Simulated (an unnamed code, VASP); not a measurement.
## Two plane-wave programs on Sn15O16

```
Sn O
1.0
    -7.73653    0.00000   -5.06624
     7.73653    0.00000   -5.06624
     0.00000   -7.73653    5.06624
Sn O
15 16
Direct
  0.51053 0.01053 0.74354
  0.51053 0.51700 0.25000
  0.01700 0.01053 0.25000
  0.25635 0.25635 0.75000
  0.75635 0.75635 0.75000
  0.76539 0.26539 0.25000
  0.01700 0.51700 0.75646
  0.72970 0.48616 0.99353
  0.98616 0.74263 0.50647
  0.98616 0.22970 0.99353
  0.48574 0.74157 0.00583
  0.72991 0.98574 0.49417
  0.24263 0.48616 0.50647
  0.24157 0.98574 0.00583
  0.48574 0.22991 0.49417
  0.75143 0.50335 0.25000
  0.99043 0.74639 0.74917
  0.00335 0.25143 0.25000
  0.52695 0.75228 0.25000
  0.74722 0.99126 0.75083
  0.24639 0.49043 0.74917
  0.25228 0.02695 0.25000
  0.49126 0.24722 0.75083
  0.74722 0.74639 0.50596
  0.99043 0.99126 0.99404
  0.00335 0.50335 0.50192
  0.52695 0.02695 0.52466
  0.75143 0.25143 0.99808
  0.25228 0.75228 0.97534
  0.24639 0.24722 0.50596
  0.49126 0.49043 0.99404
```

Change from the starting cell: Sn vacancy (site c), charge +0, atoms relaxed at the host's cell.

Alike in both runs: functional PBE; k mesh 3 × 3 × 3; occupations gaussian, width 0.02 eV; collinear spin.

The unnamed code relaxed the structure, and its values are those at the end. VASP's run is a single point on that final structure, the one shown.

|  | VASP | unnamed code |
| --- | --- | --- |
| version | VASP 6.6.1 | unnamed code |
| potentials or method | VASP PAW PBE potentials, release 64 (Sn_d, O) | scalar-relativistic, plane waves, PAW |
| plane-wave cutoff (eV) | 520 | 420 |
| valence electrons in the cell | 306 | 306 |

VASP gave:

```
gap on the k mesh at the Fermi level (eV) : none
rms of the force components (eV/Å)        : 0.033
net moment per atom (μB)                  : 0.00
```

Which values does the unnamed code return?

gap on the k mesh at the Fermi level (eV): none; rms of the force components (eV/Å): 0.007; net moment per atom (μB): 0.00.

A gap of «none» marks a metal or a gap that the smearing closes. With one functional, cell and mesh, what is left measures potentials, basis and numerics. The unnamed code's warnings: seeded moment not kept.

Time and hardware:

- unnamed code: 14 min of wall time on 4 threads of an Intel Xeon at 2.5 GHz (Skylake/Cascade Lake), started by `dft run input.yaml --threads 4 --pin off --max-ram 10240MiB --backend cpu --events-out ev --progress --plain --runs-dir out`.

Each time is that of a single run on a shared host, so it is rough. The unnamed code's time covers its whole relaxation, of 6 steps. The unnamed code was a development build. These times show the scale of the cost.
